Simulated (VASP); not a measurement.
Write the native input for VASP 6.6.1 that does the following.

| Item | Value |
| --- | --- |
| Task | single point |
| Functional | PBEsol |
| Potentials or basis | VASP PAW PBE potentials, release 64 (Au) |
| Cutoff | 500 eV |
| k mesh | 9 × 9 × 9 |
| Occupations | fermi-dirac, width 0.05 eV |
| Spin | no spin polarisation |
| Dipole correction | no |
| Further INCAR settings | ALGO = Normal; EDIFF = 1e-06; NBANDS = 12 |

The structure of Au lies in POSCAR:

```
Au
1.0
    0.0000000000      1.9116653448      1.9116653448
    1.9116653448      0.0000000000      1.9116653448
    1.9116653448      1.9116653448      0.0000000000
Au
1
Direct
    0.0000000000      0.0000000000      0.0000000000
```

These files were run (other wordings do the same):

INCAR

```
SYSTEM = Au
PREC = Accurate ; ENCUT = 500
EDIFF = 1E-6 ; ISMEAR = -1
SIGMA = 0.05 ; LREAL = .FALSE.
LASPH = .TRUE. ; NELM = 120
ALGO = Normal ; ISIF = 2
LWAVE = .FALSE. ; LCHARG = .FALSE.
GGA = PS ; NBANDS = 12
GGA_COMPAT = .FALSE.
```

KPOINTS

```
regular mesh
0
G
  9 9 9
  0 0 0
```

Potentials or basis: VASP PAW PBE potentials, release 64 (Au).

Launch:

```console
$ cat potpaw_PBE.64/Au/POTCAR > POTCAR
$ mpirun -np 1 vasp_std > vasp.out
```

It gave:

```
Pressure               : 59.7 GPa
Band gap on the k mesh : zero (an odd number of electrons rules out a gap without spin polarisation)
```

Caveat: the cell stands under pressure; the PAW data sets were made with another functional, which shifts forces and pressure a little; spin-orbit coupling is left out, which moves the levels of the heavy elements.

Wall time 9.8 s on 1 thread of Intel Xeon 8259CL, with other jobs on the host, peak memory 0.13 GiB.
